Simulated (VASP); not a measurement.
# HfSi (WC type) (P-6m2) in VASP: a series of runs

The runs below take HfSi (WC type) through relaxation of cell and atoms, with PBEsol.

Everything below comes from runs of VASP 6.6.1. Logs are shortened: lines on timing, memory, paths and dates and some standing lists are left out, and cuts for length are marked.

## Step 1: The cell of the first run

Symmetry: P-6m2, No. 187, hexagonal system. Conventional cell: a = 2.459 Å, b = 2.459 Å, c = 3.910 Å, α = 90.00°, β = 90.00°, γ = 120.00°. Within 3.2 Å of Hf (site symmetry -6m2) lie 6 Si at 2.42 Å and 6 Hf at 2.46 Å. Within 3.2 Å of Si (site symmetry -6m2) lie 6 Hf at 2.42 Å and 6 Si at 2.46 Å.

## Step 2: Relaxation of cell and atoms, PBEsol, target pressure 190 GPa, at which the enthalpy is minimised

File INCAR:

```
SYSTEM = HfSi
PREC = Accurate
ENCUT = 500
EDIFF = 1E-7
ISMEAR = -1
SIGMA = 0.1
LREAL = .False.
LASPH = .True.
NELM = 120
ALGO = Normal
ISIF = 3
LWAVE = .False.
LCHARG = .False.
GGA = PS
IBRION = 2
NSW = 32
EDIFFG = -0.005
PSTRESS = 1900.0
GGA_COMPAT = .False.
NELMIN = 4
```

File KPOINTS:

```
Automatic mesh
0
Gamma
  15 15 13
  0 0 0
```

File POSCAR:

```
HfSi
1.0
    2.4586318734      0.0000000000      0.0000000000
   -1.2293159367      2.1292376609      0.0000000000
    0.0000000000      0.0000000000      3.9099397134
Hf Si
1 1
Direct
    0.0000000000      0.0000000000      0.0000000000
    0.3333333333      0.6666666667      0.5000000000
```

Potentials or basis: VASP PAW PBE potentials, release 64 (Hf_pv, Si).

Started as:

```
cat potpaw_PBE.64/Hf_pv/POTCAR potpaw_PBE.64/Si/POTCAR > POTCAR
mpirun -np 1 vasp_std > vasp.out
```

OUTCAR:

```text
SYSTEM = HfSi
   PREC = Accurate
   ENCUT = 500
   EDIFF = 1E-7
   ISMEAR = -1
   LREAL = .False.
   LASPH = .True.
   NELM = 120
   ISIF = 3
   GGA = PS
   IBRION = 2
   NSW = 32
   EDIFFG = -0.005
   PSTRESS = 1900.0
   NELMIN = 4

 ion  position               nearest neighbor table
   1  0.000  0.000  0.000-   2 2.42   2 2.42   2 2.42   2 2.42   2 2.42   2 2.42   2 3.45   2 3.45
                             2 3.45   2 3.45   2 3.45   2 3.45
   2  0.333  0.667  0.500-   1 2.42   1 2.42   1 2.42   1 2.42   1 2.42   1 2.42   1 3.45   1 3.45
                             1 3.45   1 3.45   1 3.45   1 3.45

  LATTYP: Found a hexagonal cell.
 ALAT       =     2.4586318734
 C/A-ratio  =     1.5902908263

  Lattice vectors:

 A1 = (   2.4586318734,   0.0000000000,   0.0000000000)
 A2 = (  -1.2293159367,   2.1292376609,   0.0000000000)
 A3 = (   0.0000000000,   0.0000000000,   3.9099397134)

Analysis of symmetry for initial positions (statically):
=====================================================================
 Subroutine PRICEL returns:
 Original cell was already a primitive cell.

 Routine SETGRP: Setting up the symmetry group for a
 hexagonal supercell.

 Subroutine GETGRP returns: Found 12 space group operations
 (whereof 12 operations were pure point group operations)
 out of a pool of 24 trial point group operations.

The static configuration has the point symmetry D_3h.

Analysis of symmetry for dynamics (positions and initial velocities):
=====================================================================
 Subroutine PRICEL returns:
 Original cell was already a primitive cell.

 Routine SETGRP: Setting up the symmetry group for a
 hexagonal supercell.

 Subroutine GETGRP returns: Found 12 space group operations
 (whereof 12 operations were pure point group operations)
 out of a pool of 24 trial point group operations.

The dynamic configuration has the point symmetry D_3h.

 Subroutine INISYM returns: Found 12 space group operations
 (whereof 12 operations are pure point group operations),
 and found     1 'primitive' translations

----------------------------------------------------------------------------------------

                                     Primitive cell

  volume of cell :      20.4686

  direct lattice vectors                    reciprocal lattice vectors
     2.458631873  0.000000000  0.000000000     0.406730268  0.234825830  0.000000000
    -1.229315937  2.129237661  0.000000000     0.000000000  0.469651659  0.000000000
     0.000000000  0.000000000  3.909939713     0.000000000  0.000000000  0.255758419

  length of vectors
     2.458631873  2.458631873  3.909939713     0.469651659  0.469651659  0.255758419

  position of ions in fractional coordinates (direct lattice)
     0.000000000  0.000000000  0.000000000
     0.333333333  0.666666667  0.500000000

  ion indices of the primitive-cell ions
   primitive index   ion index
                 1           1
                 2           2

----------------------------------------------------------------------------------------

 KPOINTS: Automatic mesh

Automatic generation of k-mesh.
 Grid dimensions read from file:
 generate k-points for:   15   15   13

 Generating k-lattice:

  Cartesian coordinates                     Fractional coordinates (reciprocal lattice)
     0.027115351  0.015655055  0.000000000     0.066666667  0.000000000  0.000000000
     0.000000000  0.031310111  0.000000000     0.000000000  0.066666667  0.000000000
     0.000000000  0.000000000  0.019673725     0.000000000  0.000000000  0.076923077

  Length of vectors
     0.031310111  0.031310111  0.019673725

  Shift w.r.t. Gamma in fractional coordinates (k-lattice)
     0.000000000  0.000000000  0.000000000

 Subroutine IBZKPT returns following result:
 ===========================================

 Found    189 irreducible k-points:

 Following reciprocal coordinates:
            Coordinates               Weight
  0.000000  0.000000  0.000000      1.000000
  0.066667  0.000000  0.000000      6.000000
  0.133333  0.000000  0.000000      6.000000
  0.200000  0.000000  0.000000      6.000000
  0.266667  0.000000  0.000000      6.000000
  0.333333  0.000000  0.000000      6.000000
[... 16 lines left out ...]
  0.333333  0.200000  0.000000     12.000000
  0.400000  0.200000  0.000000      6.000000
 [... further k-points ...]
   k-points           NKPTS =    189   k-points in BZ     NKDIM =    189   number of bands    NBANDS=     11
   number of dos      NEDOS =    301   number of ions     NIONS =      2
   total plane-waves  NPLWV =   9720
   dimension x,y,z NGX =    18 NGY =   18 NGZ =   30
   dimension x,y,z NGXF=    36 NGYF=   36 NGZF=   60
   ions per type =               1   1
   NGX,Y,Z   is equivalent  to a cutoff of  12.17, 12.17, 12.76 a.u.
   NGXF,Y,Z  is equivalent  to a cutoff of  24.34, 24.34, 25.51 a.u.
 SYSTEM =  HfSi
   PREC   = accura    normal or accurate (medium, high low for compatibility)
   ISTART =      0    job   : 0-new  1-cont  2-samecut
   ICHARG =      2    charge: 1-file 2-atom 10-const
   ISPIN  =      1    spin polarized calculation?
   LNONCOLLINEAR =      F non collinear calculations
   LSORBIT =      F    spin-orbit coupling
   LASPH  =      T    aspherical Exc in radial PAW
   ENCUT  =  500.0 eV  36.75 Ry    6.06 a.u.   4.48  4.48  7.13*2*pi/ulx,y,z
   NELM   =    120;   NELMIN=  4; NELMDL= -5     # of ELM steps
   EDIFF  = 0.1E-06   stopping-criterion for ELM
   LREAL  =      F    real-space projection
   EDIFFG = -.5E-02   stopping-criterion for IOM
   NSW    =     32    number of steps for IOM
   IBRION =      2    ionic relax: 0-MD 1-quasi-New 2-CG
   NFREE  =      1    steps in history (QN), initial steepest desc. (CG)
   ISIF   =      3    stress and relaxation
   ISYM   =      2    0-nonsym 1-usesym 2-fastsym
   POTIM  = 0.5000    time-step for ionic-motion
   TEBEG  =    0.0;   TEEND  =   0.0 temperature during run
   PSTRESS= 1900.0 pullay stress
   NELECT =      14.0000    total number of electrons
   NUPDOWN=      -1.0000    fix difference up-down
   EMIN   =  10.00;   EMAX   =-10.00  energy-range for DOS
   EFERMI =   0.00;   METHOD = LEGACY
   ISMEAR =    -1;   SIGMA  =   0.10  broadening in eV -4-tet -1-fermi 0-gaus
   EFERMI_NEDOS =   21; number of points for ismear=-14 and -15
   IALGO  =     38    algorithm
   IMIX   =      4    mixing-type and parameters
     AMIX     =   0.40;   BMIX     =  1.00
     AMIX_MAG =   1.60;   BMIX_MAG =  1.00
  volume/ion in A,a.u.               =      10.23        69.06
  Fermi-wavevector in a.u.,A,eV,Ry     =   1.442409  2.725757 28.307496  2.080542
  Thomas-Fermi vector in A             =   2.560932
   LORBIT       =      0    0 simple, 1 ext, 2 COOP (PROOUT), +10 PAW based schemes
   GGA     = PS    functional components
   LHFCALC =     F    Hartree Fock is set to
   AEXX    =    0.0000 exact exchange contribution
   IVDW    =     0    specifies the selected vdW correction
   LEPSILON=     F    determine dielectric tensor
   LRPA    =     F    only Hartree local field effects (RPA)
 conjugate gradient relaxation of ions
 non-spin polarized calculation
  energy-cutoff  :      500.00
  volume of cell :       20.47
 maximum number of plane-waves:       537
 NGX is ok and might be reduce to    18

--------------------------------------- Ionic step        1  -------------------------------------------

 number of electron      13.9999997 magnetization

 Free energy of the ion-electron system (eV)
  ---------------------------------------------------
  ext. energy  EPLUGINS =         0.00000000
  ---------------------------------------------------
  free energy    TOTEN  =       -11.53719688 eV

  energy without entropy =      -11.50533513  energy(sigma->0) =      -11.52126601

------------------------ aborting loop because EDIFF is reached ----------------------------------------

  FORCE on cell =-STRESS in cart. coord.  units (eV):
  Direction    XX          YY          ZZ          XY          YZ          ZX
  --------------------------------------------------------------------------------------
  -------------------------------------------------------------------------------------
  Total       24.1503406     24.1503406     24.9191846     -0.0000000      0.0000000      0.0000000
  in kB     1890.3670292   1890.3670292   1950.5482654     -0.0000000      0.0000000      0.0000000
  external PRESSURE =      10.4274413 kB  Pullay stress =    1900.0000000 kB
[... 175 lines left out ...]
  enthalpy is  TOTEN    =        12.7337095146 eV   P V=       24.2820988814

--------------------------------------- Ionic step        6  -------------------------------------------

 number of electron      13.9999996 magnetization

 Free energy of the ion-electron system (eV)
  ---------------------------------------------------
  ext. energy  EPLUGINS =         0.00000000
  ---------------------------------------------------
  free energy    TOTEN  =       -11.54689203 eV

  energy without entropy =      -11.51451728  energy(sigma->0) =      -11.53070466

 E-fermi :  13.1118     XC(G=0): -14.1387

 val. band max:       13.1111465522   @ k =   0.4000   0.1333   0.3077
 cond. band min:      13.1188297636   @ k =   0.1333   0.0667   0.3077
 fundamental gap:      0.0076832114
 Fermi energy:        13.1117528065

 k-point     1 :       0.0000    0.0000    0.0000
  band No.  band energies     occupation
      1     -17.4442      2.00000
      2     -13.9898      2.00000
      3     -13.9898      2.00000
      4      -2.1417      2.00000
      5       8.2647      2.00000
      6      11.1346      2.00000
      7      15.0266      0.00000
      8      15.0266      0.00000
      9      20.7583      0.00000
     10      21.1613      0.00000
     11      21.1613      0.00000
[... 309 lines left out ...]
 k-point    24 :       0.4000    0.2000    0.0000
  band No.  band energies     occupation
      1     -18.8857      2.00000
      2     -16.6634      2.00000
      3     -16.0976      2.00000
      4       5.6700      2.00000
      5       7.7500      2.00000
      6       7.8332      2.00000
      7      10.3455      2.00000
      8      12.2347      1.99969
      9      15.5830      0.00000
     10      20.2011      0.00000
     11      22.1380      0.00000

 [... further k-points ...]

------------------------ aborting loop because EDIFF is reached ----------------------------------------

  FORCE on cell =-STRESS in cart. coord.  units (eV):
  Direction    XX          YY          ZZ          XY          YZ          ZX
  --------------------------------------------------------------------------------------
  -------------------------------------------------------------------------------------
  Total       24.2818950     24.2818950     24.2708775      0.0000000      0.0000000     -0.0000000
  in kB     1900.1012060   1900.1012059   1899.2390674      0.0000000      0.0000000     -0.0000000
  external PRESSURE =      -0.1861735 kB  Pullay stress =    1900.0000000 kB
[... 17 lines left out ...]
  FREE ENERGIE OF THE ION-ELECTRON SYSTEM (eV)
  ---------------------------------------------------
  free  energy   TOTEN  =       -11.5468920313 eV

  energy  without entropy=      -11.5145172831  energy(sigma->0) =      -11.53070466

  enthalpy is  TOTEN    =        12.7337096178 eV   P V=       24.2806016491

 reached required accuracy - stopping structural energy minimisation
```

Run time: 71 s. Hardware: 1 thread of AMD EPYC 9R45 (Zen 5), shared host; peak memory 0.14 GiB.

What came out:

```
Free energy                                                : -11.5469 eV
Relaxed volume                                             : 10.24 Å³/atom
Relaxed cell                                               : a = 2.451 Å, b = 2.451 Å, c = 3.936 Å, α = 90.00°, β = 90.00°, γ = 120.00°
Space group after relaxing (to 0.1 Å)                      : P-6m2 (No. 187)
Energy change on relaxing (the run minimises the enthalpy) : -4.8 meV/atom
Ionic steps                                                : 6
Pressure after relaxing                                    : 190.0 GPa
Band gap on the k mesh                                     : zero (bands 7 and 8 overlap by 4.94 eV)
```

Stress tensor (GPa, compression positive):
```
190.01   0.00   0.00
  0.00 190.01   0.00
  0.00   0.00 189.92
```

Step by step:
```
step  energy change (eV)  largest force (eV/Å)  pressure (GPa)  volume (Å³)
   1              0.0000                0.0000          191.04        20.47
   2             -0.2276                0.0000          182.72        20.66
   3             -0.0855                0.0000          188.00        20.54
   4              0.2089                0.0000          195.66        20.29
   5             -0.0112                0.0000          189.94        20.48
   6             -0.0097                0.0000          189.98        20.47
```

Final structure:
```
CELL_PARAMETERS angstrom
2.45084 0.00000 0.00000
-1.22542 2.12249 0.00000
0.00000 0.00000 3.93602
ATOMIC_POSITIONS crystal
Hf 0.00000 0.00000 0.00000
Si 0.33333 0.66667 0.50000
```

Caveat: the cell is relaxed towards a set pressure, so the run minimises the enthalpy, not the energy; the PAW data sets were made with another functional, which shifts forces and pressure a little; spin-orbit coupling is left out, which moves the levels of the heavy elements.

## Step 3: Relaxation of cell and atoms, PBEsol, target pressure 190 GPa, at which the enthalpy is minimised

This run uses another cell than the first one, of 10.73 Å³/atom.

File INCAR:

```
SYSTEM = HfSi
PREC = Accurate ; ENCUT = 500
EDIFF = 1E-7 ; ISMEAR = -1
SIGMA = 0.1 ; LREAL = .False.
LASPH = .True. ; NELM = 120
ALGO = Normal ; ISIF = 3
LWAVE = .False. ; LCHARG = .False.
GGA = PS ; IBRION = 2
NSW = 60 ; EDIFFG = -0.005
PSTRESS = 1900.0 ; GGA_COMPAT = .False.
NELMIN = 4
```

KPOINTS is that of step 2.

File POSCAR:

```
HfSi
1.0
    2.9354015915      0.0000000000      0.0000000000
   -1.4677007958      2.5421323486      0.0000000000
    0.0000000000      0.0000000000      2.8766935597
Hf Si
1 1
Direct
    0.0000000000      0.0000000000      0.0000000000
    0.3333333333      0.6666666667      0.5000000000
```

Potentials or basis: VASP PAW PBE potentials, release 64 (Hf_pv, Si).

Started as:

```
cat potpaw_PBE.64/Hf_pv/POTCAR potpaw_PBE.64/Si/POTCAR > POTCAR
mpirun -np 1 vasp_std > vasp.out
```

Run time: 5.1 min. Hardware: 1 thread of AMD EPYC 9R45 (Zen 5), shared host; peak memory 0.17 GiB.

The run converged. Its results:

| Item | Value |
| --- | --- |
| Free energy | -11.5353 eV |
| Relaxed volume | 10.24 Å³/atom |
| Relaxed cell | a = 2.451 Å, b = 2.451 Å, c = 3.933 Å, α = 90.00°, β = 90.00°, γ = 120.00° |
| Space group after relaxing (to 0.1 Å) | P-6m2 (No. 187) |
| Energy change on relaxing (the run minimises the enthalpy) | -881.1 meV/atom |
| Ionic steps | 20 |
| Pressure after relaxing | 190.0 GPa |
| Band gap on the k mesh | zero (bands 7 and 8 overlap by 4.94 eV) |

Stress tensor (GPa, compression positive):
```
190.06   0.00   0.00
  0.00 190.06   0.00
  0.00   0.00 189.95
```

The path:
```
step  energy change (eV)  largest force (eV/Å)  pressure (GPa)  volume (Å³)
   1              0.0000                0.0000          202.42        21.47
   2             -3.8545                0.0000          122.27        23.74
   3             -3.9691                0.0000          119.62        23.82
   4             -4.0852                0.0000          119.58        23.65
   5             -4.0791                0.0000          124.09        22.94
   6             -0.4469                0.0000          182.40        20.70
   7             -3.8752                0.0000          128.25        22.62
   8             -3.7458                0.0000          130.45        22.48
   9             -2.9719                0.0000          154.85        21.60
  10             -2.0720                0.0000          182.51        20.75
  11             -1.9270                0.0000          186.92        20.63
  12             -1.9021                0.0000          187.42        20.60
  13             -1.8206                0.0000          189.03        20.52
  14             -1.6258                0.0000          192.60        20.36
  15             -1.7566                0.0000          190.23        20.47
  16             -1.7528                0.0000          190.30        20.46
  17             -1.7630                0.0000          189.99        20.47
  18             -1.7611                0.0000          190.04        20.47
  19             -1.7613                0.0000          190.04        20.47
  20             -1.7621                0.0000          190.02        20.47
```

Final structure:
```
Hf Si
1.0
     2.45148    0.00000    0.00000
    -1.22574    2.12305    0.00000
     0.00000    0.00000    3.93333
Hf Si
1 1
Cartesian
  -1.2257 2.1230 0.0000
  0.0000 1.4154 1.9667
```

Levels at points of the mesh, in eV from the Fermi level:
```csv
k point,band 3,band 4,band 5,band 6,band 7,band 8,band 9,band 10,band 11
"(0.00, 0.00, 0.00)",-27.10,-15.25,-4.85,-1.96,1.91,1.91,7.68,8.04,8.04
```

Caveat: the cell is relaxed towards a set pressure, so the run minimises the enthalpy, not the energy; a cell axis changed by over 15 % at a fixed basis, so the end point is rough; the PAW data sets were made with another functional, which shifts forces and pressure a little; spin-orbit coupling is left out, which moves the levels of the heavy elements.
